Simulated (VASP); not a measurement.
# RuSe (Pm-3m) in VASP: further runs

Runs on RuSe. Level: r2SCAN+U. Tasks: single point.

Everything below comes from runs of VASP 6.6.1. Logs are shortened: lines on timing, memory, paths and dates and some standing lists are left out, and cuts for length are marked.

## (1) The cell of the first run

Symmetry: Pm-3m, No. 221, cubic system. The conventional cell has a = 3.188 Å, b = 3.188 Å, c = 3.188 Å, α = 90.00°, β = 90.00°, γ = 90.00°. Ru (site symmetry m-3m) has 8 Se at 2.76 Å and 6 Ru at 3.19 Å within 3.6 Å. Se (site symmetry m-3m) has 8 Ru at 2.76 Å and 6 Se at 3.19 Å within 3.6 Å.

## (2) Single point, r2SCAN+U, collinear spin

POSCAR

```
RuSe
1.0
    3.1876923100      0.0000000000      0.0000000000
    0.0000000000      3.1876923100      0.0000000000
    0.0000000000      0.0000000000      3.1876923100
Ru Se
1 1
Direct
    0.0000000000      0.0000000000      0.0000000000
    0.5000000000      0.5000000000      0.5000000000
```

INCAR.step1

```
SYSTEM = RuSe
PREC = Accurate
ENCUT = 550
ISMEAR = 0
SIGMA = 0.05
LREAL = .False.
LASPH = .True.
NELM = 200
ISPIN = 2
MAGMOM = 2 -0.05
LMAXMIX = 4
LDAU = .True.
LDAUTYPE = 2
LDAUL = 2 -1
LDAUU = 2 0
LDAUJ = 0 0
NBANDS = 21
GGA = PE
ALGO = Normal
EDIFF = 1E-5
LWAVE = .True.
LCHARG = .False.
GGA_COMPAT = .False.
```

INCAR.step2

```
SYSTEM = RuSe
PREC = Accurate
ENCUT = 550
EDIFF = 1E-6
ISMEAR = 0
SIGMA = 0.05
LREAL = .False.
LASPH = .True.
NELM = 200
ALGO = Normal
ISIF = 2
LWAVE = .False.
LCHARG = .False.
ISPIN = 2
MAGMOM = 2 -0.05
LORBIT = 11
LMAXMIX = 4
LDAU = .True.
LDAUTYPE = 2
LDAUL = 2 -1
LDAUU = 2 0
LDAUJ = 0 0
LDAUPRINT = 1
METAGGA = R2SCAN
LMIXTAU = .True.
NBANDS = 21
ISTART = 1
GGA_COMPAT = .False.
```

KPOINTS

```
regular mesh
0
Gamma
  6 6 6
  0 0 0
```

Potentials or basis: VASP PAW PBE potentials, release 64 (Ru_pv, Se).

Started as:

```sh
cat potpaw_PBE.64/Ru_pv/POTCAR potpaw_PBE.64/Se/POTCAR > POTCAR
cp INCAR.step1 INCAR
mpirun -np 1 vasp_std > vasp.out
cp INCAR.step2 INCAR
mpirun -np 1 vasp_std > vasp.out
```

OUTCAR:

```text
SYSTEM = RuSe
   PREC = Accurate
   ENCUT = 550
   EDIFF = 1E-6
   ISMEAR = 0
   LREAL = .False.
   LASPH = .True.
   NELM = 200
   ISIF = 2
   ISPIN = 2
   LORBIT = 11
   METAGGA = R2SCAN
   ISTART = 1

 ion  position               nearest neighbor table
   1  0.000  0.000  0.000-   2 2.76   2 2.76   2 2.76   2 2.76   2 2.76   2 2.76   2 2.76   2 2.76

   2  0.500  0.500  0.500-   1 2.76   1 2.76   1 2.76   1 2.76   1 2.76   1 2.76   1 2.76   1 2.76

  LATTYP: Found a simple cubic cell.
 ALAT       =     3.1876923100

  Lattice vectors:

 A1 = (   3.1876923100,   0.0000000000,   0.0000000000)
 A2 = (   0.0000000000,   3.1876923100,   0.0000000000)
 A3 = (   0.0000000000,   0.0000000000,   3.1876923100)

Analysis of symmetry for initial positions (statically):
=====================================================================
 Subroutine PRICEL returns:
 Original cell was already a primitive cell.

 Routine SETGRP: Setting up the symmetry group for a
 simple cubic supercell.

 Subroutine GETGRP returns: Found 48 space group operations
 (whereof 48 operations were pure point group operations)
 out of a pool of 48 trial point group operations.

The static configuration has the point symmetry O_h .

Analysis of symmetry for dynamics (positions and initial velocities):
=====================================================================
 Subroutine PRICEL returns:
 Original cell was already a primitive cell.

 Routine SETGRP: Setting up the symmetry group for a
 simple cubic supercell.

 Subroutine GETGRP returns: Found 48 space group operations
 (whereof 48 operations were pure point group operations)
 out of a pool of 48 trial point group operations.

The dynamic configuration has the point symmetry O_h .

Analysis of structural, dynamic, and magnetic symmetry:
=====================================================================
 Subroutine PRICEL returns:
 Original cell was already a primitive cell.

 Routine SETGRP: Setting up the symmetry group for a
 simple cubic supercell.

 Subroutine GETGRP returns: Found 48 space group operations
 (whereof 48 operations were pure point group operations)
 out of a pool of 48 trial point group operations.

The overall configuration has the point symmetry O_h .

 Subroutine INISYM returns: Found 48 space group operations
 (whereof 48 operations are pure point group operations),
 and found     1 'primitive' translations

----------------------------------------------------------------------------------------

                                     Primitive cell

  volume of cell :      32.3914

  direct lattice vectors                    reciprocal lattice vectors
     3.187692310  0.000000000  0.000000000     0.313706563  0.000000000  0.000000000
     0.000000000  3.187692310  0.000000000     0.000000000  0.313706563  0.000000000
     0.000000000  0.000000000  3.187692310     0.000000000  0.000000000  0.313706563

  length of vectors
     3.187692310  3.187692310  3.187692310     0.313706563  0.313706563  0.313706563

  position of ions in fractional coordinates (direct lattice)
     0.000000000  0.000000000  0.000000000
     0.500000000  0.500000000  0.500000000

  ion indices of the primitive-cell ions
   primitive index   ion index
                 1           1
                 2           2

----------------------------------------------------------------------------------------

 KPOINTS: regular mesh

Automatic generation of k-mesh.
 Grid dimensions read from file:
 generate k-points for:    6    6    6

 Generating k-lattice:

  Cartesian coordinates                     Fractional coordinates (reciprocal lattice)
     0.052284427  0.000000000  0.000000000     0.166666667  0.000000000  0.000000000
     0.000000000  0.052284427  0.000000000     0.000000000  0.166666667  0.000000000
     0.000000000  0.000000000  0.052284427     0.000000000  0.000000000  0.166666667

  Length of vectors
     0.052284427  0.052284427  0.052284427

  Shift w.r.t. Gamma in fractional coordinates (k-lattice)
     0.000000000  0.000000000  0.000000000

 Subroutine IBZKPT returns following result:
 ===========================================

 Found     20 irreducible k-points:

 Following reciprocal coordinates:
            Coordinates               Weight
  0.000000  0.000000  0.000000      1.000000
  0.166667  0.000000  0.000000      6.000000
  0.333333  0.000000  0.000000      6.000000
  0.500000  0.000000  0.000000      3.000000
  0.166667  0.166667  0.000000     12.000000
  0.333333  0.166667  0.000000     24.000000
[... 12 lines left out ...]
  0.500000  0.500000  0.333333      6.000000
  0.500000  0.500000  0.500000      1.000000
   k-points           NKPTS =     20   k-points in BZ     NKDIM =     20   number of bands    NBANDS=     21
   number of dos      NEDOS =    301   number of ions     NIONS =      2
   total plane-waves  NPLWV =  13824
   dimension x,y,z NGX =    24 NGY =   24 NGZ =   24
   dimension x,y,z NGXF=    48 NGYF=   48 NGZF=   48
   ions per type =               1   1
   NGX,Y,Z   is equivalent  to a cutoff of  12.52, 12.52, 12.52 a.u.
   NGXF,Y,Z  is equivalent  to a cutoff of  25.03, 25.03, 25.03 a.u.
 SYSTEM =  RuSe
   PREC   = accura    normal or accurate (medium, high low for compatibility)
   ISTART =      1    job   : 0-new  1-cont  2-samecut
   ICHARG =      0    charge: 1-file 2-atom 10-const
   ISPIN  =      2    spin polarized calculation?
   LNONCOLLINEAR =      F non collinear calculations
   LSORBIT =      F    spin-orbit coupling
   LASPH  =      T    aspherical Exc in radial PAW
   ENCUT  =  550.0 eV  40.42 Ry    6.36 a.u.   6.10  6.10  6.10*2*pi/ulx,y,z
   NELM   =    200;   NELMIN=  2; NELMDL=  0     # of ELM steps
   EDIFF  = 0.1E-05   stopping-criterion for ELM
   LREAL  =      F    real-space projection
   EDIFFG = 0.1E-04   stopping-criterion for IOM
   NSW    =      0    number of steps for IOM
   IBRION =     -1    ionic relax: 0-MD 1-quasi-New 2-CG
   NFREE  =      0    steps in history (QN), initial steepest desc. (CG)
   ISIF   =      2    stress and relaxation
   ISYM   =      2    0-nonsym 1-usesym 2-fastsym
   POTIM  = 0.5000    time-step for ionic-motion
   TEBEG  =    0.0;   TEEND  =   0.0 temperature during run
   PSTRESS=    0.0 pullay stress
   NELECT =      20.0000    total number of electrons
   NUPDOWN=      -1.0000    fix difference up-down
   EMIN   =  10.00;   EMAX   =-10.00  energy-range for DOS
   EFERMI =   0.00;   METHOD = LEGACY
   ISMEAR =     0;   SIGMA  =   0.05  broadening in eV -4-tet -1-fermi 0-gaus
   EFERMI_NEDOS =   21; number of points for ismear=-14 and -15
   IALGO  =     38    algorithm
   IMIX   =      4    mixing-type and parameters
     AMIX     =   0.40;   BMIX     =  1.00
     AMIX_MAG =   1.60;   BMIX_MAG =  1.00
  volume/ion in A,a.u.               =      16.20       109.29
  Fermi-wavevector in a.u.,A,eV,Ry     =   1.394040  2.634353 26.440832  1.943346
  Thomas-Fermi vector in A             =   2.517627
   LORBIT       =     11    0 simple, 1 ext, 2 COOP (PROOUT), +10 PAW based schemes
 LDA+U is selected, type is set to LDAUTYPE =  2
   angular momentum for each species LDAUL =     2   -1
   U (eV)           for each species LDAUU =   2.0  0.0
   J (eV)           for each species LDAUJ =   0.0  0.0
   METAGGA = R2SCAN    functional components
   LHFCALC =     F    Hartree Fock is set to
   AEXX    =    0.0000 exact exchange contribution
   IVDW    =     0    specifies the selected vdW correction
   LEPSILON=     F    determine dielectric tensor
   LRPA    =     F    only Hartree local field effects (RPA)
 spin polarized calculation
 Gauss-broadening in eV      SIGMA  =   0.05
  energy-cutoff  :      550.00
  volume of cell :       32.39
 maximum number of plane-waves:       968
   NGX = 13   NGY = 13   NGZ = 13

atom =   1  type =  1  l = 2

 onsite density matrix

spin component  1

  0.7087  0.0000 -0.0000 -0.0000 -0.0000
  0.0000  0.7087  0.0000  0.0000  0.0000
 -0.0000  0.0000  0.8522 -0.0000 -0.0000
 -0.0000  0.0000 -0.0000  0.7087 -0.0000
 -0.0000  0.0000 -0.0000 -0.0000  0.8522

spin component  2

  0.4723 -0.0000 -0.0000  0.0000  0.0000
 -0.0000  0.4723 -0.0000  0.0000  0.0000
 -0.0000 -0.0000  0.4481  0.0000 -0.0000
  0.0000  0.0000  0.0000  0.4723  0.0000
  0.0000  0.0000 -0.0000  0.0000  0.4481

 occupancies and eigenvectors

  o =  0.4481  v =  0.0000  0.0000  0.0000  0.0000  0.0000  0.0000 -0.0000  0.9985  0.0000 -0.0542      0.0000  0.0000  0.0000  0.0000  0.0000  0.0000  0.0000  0.0000  0.0000  0.0000
  o =  0.4481  v =  0.0000  0.0000  0.0000  0.0000  0.0000  0.0000  0.0000 -0.0542  0.0000 -0.9985      0.0000  0.0000  0.0000  0.0000  0.0000  0.0000  0.0000  0.0000  0.0000  0.0000
  o =  0.4723  v =  0.0000  0.0000  0.0000  0.0000  0.0000  0.0000 -0.1000  0.0000 -0.9950 -0.0000      0.0000  0.0000  0.0000  0.0000  0.0000  0.0000  0.0000  0.0000  0.0000  0.0000
  o =  0.4723  v =  0.0000  0.0000  0.0000  0.0000  0.0000  1.0000  0.0000  0.0000  0.0000  0.0000      0.0000  0.0000  0.0000  0.0000  0.0000  0.0000  0.0000  0.0000  0.0000  0.0000
  o =  0.4723  v =  0.0000  0.0000  0.0000  0.0000  0.0000  0.0000 -0.9950 -0.0000  0.1000  0.0000      0.0000  0.0000  0.0000  0.0000  0.0000  0.0000  0.0000  0.0000  0.0000  0.0000
  o =  0.7087  v =  0.0000  0.8601  0.0000 -0.5101  0.0000  0.0000  0.0000  0.0000  0.0000  0.0000      0.0000  0.0000  0.0000  0.0000  0.0000  0.0000  0.0000  0.0000  0.0000  0.0000
  o =  0.7087  v =  0.0000  0.5101  0.0000  0.8601  0.0000  0.0000  0.0000  0.0000  0.0000  0.0000      0.0000  0.0000  0.0000  0.0000  0.0000  0.0000  0.0000  0.0000  0.0000  0.0000
  o =  0.7087  v =  1.0000  0.0000  0.0000  0.0000  0.0000  0.0000  0.0000  0.0000  0.0000  0.0000      0.0000  0.0000  0.0000  0.0000  0.0000  0.0000  0.0000  0.0000  0.0000  0.0000
  o =  0.8522  v =  0.0000 -0.0000  0.0265 -0.0000  0.9996  0.0000  0.0000  0.0000  0.0000  0.0000      0.0000  0.0000  0.0000  0.0000  0.0000  0.0000  0.0000  0.0000  0.0000  0.0000
  o =  0.8522  v =  0.0000  0.0000 -0.9996 -0.0000  0.0265  0.0000  0.0000  0.0000  0.0000  0.0000      0.0000  0.0000  0.0000  0.0000  0.0000  0.0000  0.0000  0.0000  0.0000  0.0000

 number of electron      19.9999993 magnetization       1.4485092

 Free energy of the ion-electron system (eV)
  ---------------------------------------------------
  ext. energy  EPLUGINS =         0.00000000
  ---------------------------------------------------
  free energy    TOTEN  =       -36.81455791 eV

  energy without entropy =      -36.81338219  energy(sigma->0) =      -36.81397005

 E-fermi :   9.3079     XC(G=0): -13.0808

 val. band max:        9.2802314102   @ k =   0.5000   0.5000   0.0000
 cond. band min:       9.3253697979   @ k =   0.1667   0.0000   0.0000
 fundamental gap:      0.0451383877
 Fermi energy:         9.3078941156

 spin component 1

 k-point     1 :       0.0000    0.0000    0.0000
  band No.  band energies     occupation
      1     -35.0988      1.00000
      2     -35.0988      1.00000
      3     -35.0988      1.00000
      4      -7.2374      1.00000
      5       4.6927      1.00000
      6       4.6927      1.00000
[... 453 lines left out ...]
      4      -3.4836      1.00000
      5       1.9655      1.00000
      6       1.9655      1.00000
[... 13 lines left out ...]
     20      32.9615      0.00000
     21      32.9615      0.00000
 Fermi energy:         9.3078941156

 spin component 2

 k-point     1 :       0.0000    0.0000    0.0000
  band No.  band energies     occupation
      1     -33.5408      1.00000
      2     -33.5408      1.00000
      3     -33.5408      1.00000
      4      -7.3201      1.00000
      5       6.5212      1.00000
      6       6.5212      1.00000
[... 454 lines left out ...]
      5       2.3776      1.00000
      6       2.3776      1.00000
[... 13 lines left out ...]
     20      33.1373      0.00000
     21      33.1373      0.00000

------------------------ aborting loop because EDIFF is reached ----------------------------------------

  FORCE on cell =-STRESS in cart. coord.  units (eV):
  Direction    XX          YY          ZZ          XY          YZ          ZX
  --------------------------------------------------------------------------------------
  -------------------------------------------------------------------------------------
  Total       -1.5178373     -1.5178373     -1.5178373      0.0000000      0.0000000     -0.0000000
  in kB      -75.0769476    -75.0769476    -75.0769476      0.0000000      0.0000000     -0.0000000
  external PRESSURE =     -75.0769476 kB  Pullay stress =       0.0000000 kB

 VOLUME and BASIS-vectors are now :
 -----------------------------------------------------------------------------
  energy-cutoff  :      550.00
  volume of cell :       32.39
      direct lattice vectors                 reciprocal lattice vectors
     3.187692310  0.000000000  0.000000000     0.313706563  0.000000000  0.000000000
     0.000000000  3.187692310  0.000000000     0.000000000  0.313706563  0.000000000
     0.000000000  0.000000000  3.187692310     0.000000000  0.000000000  0.313706563

 POSITION                                       TOTAL-FORCE (eV/Angst)
 -----------------------------------------------------------------------------------
      0.00000      0.00000      0.00000         0.000000      0.000000      0.000000
      1.59385      1.59385      1.59385         0.000000      0.000000      0.000000
 -----------------------------------------------------------------------------------
    total drift:                                0.000000      0.000000      0.000000

  FREE ENERGIE OF THE ION-ELECTRON SYSTEM (eV)
  ---------------------------------------------------
  free  energy   TOTEN  =       -36.8145579058 eV

  energy  without entropy=      -36.8133821933  energy(sigma->0) =      -36.81397005

 total charge

# of ion       s       p       d       tot
------------------------------------------
    1        0.222   6.146   6.097  12.465
    2        1.496   2.205   0.108   3.810
--------------------------------------------------
tot          1.718   8.351   6.206  16.275

 magnetization (x)

# of ion       s       p       d       tot
------------------------------------------
    1       -0.002   0.003   1.514   1.514
    2        0.032  -0.039  -0.012  -0.019
--------------------------------------------------
tot          0.031  -0.036   1.501   1.495
```

Run time: 68 s. Hardware: 1 thread of Intel Xeon 8481C, shared host; peak memory 0.17 GiB.

Results:

```
Free energy                                           : -36.8146 eV
Pressure                                              : -7.5 GPa
Net moment                                            : 1.45 μB per cell
Site moments                                          : Ru +1.51; Se -0.02 μB
Valence electrons inside the program's atomic spheres : Ru 12.46; Se 3.81
```

Levels at points of the mesh, in eV from the Fermi level:
Spin up:
```tsv
k point	band 8	band 9	band 10	band 11	band 12	band 13	band 14	band 15
(0.00, 0.00, 0.00)	-1.63	-1.63	-1.62	-1.62	-1.62	3.03	8.96	8.96
(0.50, 0.00, 0.00)	-4.12	-1.47	-1.03	2.61	2.61	6.20	6.81	8.97
(0.50, 0.50, 0.00)	-2.57	-2.57	-1.49	-1.15	0.02	2.91	9.00	11.15
(0.50, 0.50, 0.50)	-1.09	-1.09	2.18	2.18	2.18	3.09	3.09	3.09
```
Spin down:
| k point | band 7 | band 8 | band 9 | band 10 | band 11 | band 12 |
| --- | --- | --- | --- | --- | --- | --- |
| (0.00, 0.00, 0.00) | -1.69 | -1.69 | -1.69 | 0.11 | 0.11 | 0.11 |
| (0.50, 0.00, 0.00) | -3.38 | -2.06 | 0.32 | 1.39 | 3.50 | 3.50 |
| (0.50, 0.50, 0.00) | -2.64 | -1.02 | -1.02 | -0.03 | 0.04 | 1.53 |
| (0.50, 0.50, 0.50) | -6.93 | 1.60 | 1.60 | 3.05 | 3.05 | 3.05 |

Eigenvalues of the final occupation matrices:
| site | spin | trace | eigenvalues |
| --- | --- | --- | --- |
| site 1 d | 1 | 3.83 | 0.71 0.71 0.71 0.85 0.85 |
| site 1 d | 2 | 2.31 | 0.45 0.45 0.47 0.47 0.47 |

Caveat: the cell stands under tension; the PAW data sets were made with another functional, which shifts forces and pressure a little.

## (3) Single point, r2SCAN+U, collinear spin

POSCAR is that of step 2.

INCAR.step1

```
SYSTEM = RuSe
  PREC = Accurate
  ENCUT = 550
  ISMEAR = 0
  SIGMA = 0.05
  LREAL = .FALSE.
  LASPH = .TRUE.
  NELM = 200
  ISPIN = 2
  MAGMOM = 2.05 -0.11
  LMAXMIX = 4
  LDAU = .TRUE.
  LDAUTYPE = 2
  LDAUL = 2 -1
  LDAUU = 2 0
  LDAUJ = 0 0
  NBANDS = 21
  GGA = PE
  ALGO = Normal
  EDIFF = 1E-5
  LWAVE = .TRUE.
  LCHARG = .FALSE.
  GGA_COMPAT = .FALSE.
```

INCAR.step2

```
SYSTEM = RuSe
  PREC = Accurate
  ENCUT = 550
  EDIFF = 1E-6
  ISMEAR = 0
  SIGMA = 0.05
  LREAL = .FALSE.
  LASPH = .TRUE.
  NELM = 200
  ALGO = Normal
  ISIF = 2
  LWAVE = .FALSE.
  LCHARG = .FALSE.
  ISPIN = 2
  MAGMOM = 2.05 -0.11
  LORBIT = 11
  LMAXMIX = 4
  LDAU = .TRUE.
  LDAUTYPE = 2
  LDAUL = 2 -1
  LDAUU = 2 0
  LDAUJ = 0 0
  LDAUPRINT = 1
  METAGGA = R2SCAN
  LMIXTAU = .TRUE.
  NBANDS = 21
  ISTART = 1
  GGA_COMPAT = .FALSE.
```

KPOINTS

```
regular mesh
0
G
  6 6 6
  0 0 0
```

Potentials or basis: VASP PAW PBE potentials, release 64 (Ru_pv, Se).

Started as:

```sh
cat potpaw_PBE.64/Ru_pv/POTCAR potpaw_PBE.64/Se/POTCAR > POTCAR
cp INCAR.step1 INCAR
mpirun -np 1 vasp_std > vasp.out
cp INCAR.step2 INCAR
mpirun -np 1 vasp_std > vasp.out
```

Run time: 56 s. Hardware: 1 thread of Intel Xeon (Emerald Rapids), shared host; peak memory 0.17 GiB.

The run converged. Its results:

```yaml
Free_energy: -36.8146 eV
Pressure: -7.5 GPa
Net_moment: 1.45 μB per cell
Site_moments: Ru +1.51; Se -0.02 μB
Valence_electrons_inside_the_program's_atomic_spheres: Ru 12.46; Se 3.81
```

Levels at points of the mesh, in eV from the Fermi level:
Spin up:
```tsv
k point	band 8	band 9	band 10	band 11	band 12	band 13	band 14	band 15
(0.00, 0.00, 0.00)	-1.63	-1.63	-1.62	-1.62	-1.62	3.03	8.96	8.96
(0.50, 0.00, 0.00)	-4.12	-1.47	-1.03	2.61	2.61	6.20	6.81	8.97
(0.50, 0.50, 0.00)	-2.57	-2.57	-1.49	-1.15	0.02	2.91	9.00	11.15
(0.50, 0.50, 0.50)	-1.09	-1.09	2.18	2.18	2.18	3.09	3.09	3.09
```
Spin down:
```tsv
k point	band 6	band 7	band 8	band 9	band 10	band 11	band 12	band 13
(0.00, 0.00, 0.00)	-2.79	-1.69	-1.69	-1.69	0.11	0.11	0.11	3.41
(0.50, 0.00, 0.00)	-3.38	-3.38	-2.06	0.32	1.39	3.50	3.50	6.28
(0.50, 0.50, 0.00)	-6.08	-2.64	-1.02	-1.02	-0.03	0.04	1.53	4.15
(0.50, 0.50, 0.50)	-6.93	-6.93	1.60	1.60	3.05	3.05	3.05	3.49
```

Eigenvalues of the final occupation matrices:
```
    site  spin  trace               eigenvalues
site 1 d     1   3.83  0.71 0.71 0.71 0.85 0.85
site 1 d     2   2.31  0.45 0.45 0.47 0.47 0.47
```

Caveat: the cell stands under tension; the PAW data sets were made with another functional, which shifts forces and pressure a little.
